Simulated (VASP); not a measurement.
The system is Mg.

```
Mg
1.0
    -1.78762    1.78762    1.78762
     1.78762   -1.78762    1.78762
     1.78762    1.78762   -1.78762
Mg
1
Direct
  0.00000 0.00000 0.00000
```

This isn't the form of Mg at room conditions, which is hcp.

Base run:

```yaml
Program: VASP 6.6.1
Functional: r2SCAN
Potentials_or_basis: VASP PAW PBE potentials, release 64 (Mg)
Cutoff: 660 eV
k_mesh: 16 × 16 × 16
Occupations: gaussian, width 0.05 eV
Spin: no spin polarisation
```

Its results: band gap on the k mesh zero (bands 1 and 2 overlap by 5.00 eV); pressure -0.8 GPa.

Question: The run is repeated on the same cell with these changes: functional from r2SCAN to PBE; cutoff from 660 eV to 600 eV; k mesh from 16 × 16 × 16 to 8 × 8 × 8. What comes out?

Answer: Band gap on the k mesh zero (bands 1 and 2 overlap by 4.78 eV); pressure -0.1 GPa.

Several settings changed at once.

Caveats: the PAW data sets were made with another functional, which shifts forces and pressure a little (at least some runs).

Wall time of the runs: PBE single point, 6.4 s; r2SCAN single point, 79 s. They ran on one MPI rank of Intel Xeon Platinum 8375C (Ice Lake). Launch command: `mpirun -np 1 vasp_std > vasp.out`. Each time covers all that its run computed. The hosts were shared with other jobs.
